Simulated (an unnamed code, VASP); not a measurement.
TiH3Br in VASP and in the unnamed code

```xyz
5
Lattice="3.7651 0.0000 0.0000 0.0000 3.7651 0.0000 0.0000 0.0000 4.7697" Properties=species:S:1:pos:R:3 pbc="T T T"
Ti    1.8825    1.8825    3.1719
H     0.0000    1.8825    2.3849
H     1.8825    0.0000    2.3849
H     1.8825    1.8825    0.5132
Br    0.0000    0.0000    0.0000
```

Change from the starting cell: species swapped into the PrBPt3 type (P4mm, No. 99).

Alike in both runs: task relaxation of cell and atoms; functional PBE; k mesh 4 × 4 × 4; occupations gaussian, width 0.1 eV; collinear spin.

|  | VASP | unnamed code |
| --- | --- | --- |
| version | VASP 6.6.1 | unnamed code |
| potentials or method | VASP PAW PBE potentials, release 64 (Ti_sv, H, Br) | scalar-relativistic, plane waves, PAW |
| plane-wave cutoff (eV) | 600 | 420 |
| valence electrons in the cell | 22 | 22 |

The unnamed code gave:

* gap on the k mesh at the Fermi level, each at its own relaxed structure (eV): 1.60
* net moment per atom (μB): 0.00
* relaxed volume (Å³/atom): 12.33
* relaxed length of the cell vector where the two differ most in proportion (Å): 5.565

Task: Estimate VASP's values.

Result: gap on the k mesh at the Fermi level, each at its own relaxed structure (eV): 1.57; net moment per atom (μB): 0.00; relaxed volume (Å³/atom): 12.04; relaxed length of the cell vector where the two differ most in proportion (Å): 5.449.

The unnamed code's warnings: seeded moment not kept.

How long it took:

|  | VASP | unnamed code |
| --- | --- | --- |
| wall time | not given | 74 s |
| run on | 1 core | 1 thread |
| processor | Intel Xeon Platinum 8488C (Sapphire Rapids) | Intel Xeon Platinum 8488C (Sapphire Rapids) |
| launch command | `mpirun -np 1 vasp_std > vasp.out` | `dft run input.yaml --threads 1 --pin off --max-ram 2560MiB --backend cpu --events-out ev --progress --plain --runs-dir out` |

Each time is that of a single run on a host shared with other jobs, which can slow it. The unnamed code's time covers its whole relaxation, of 13 steps. The unnamed code was a development build.
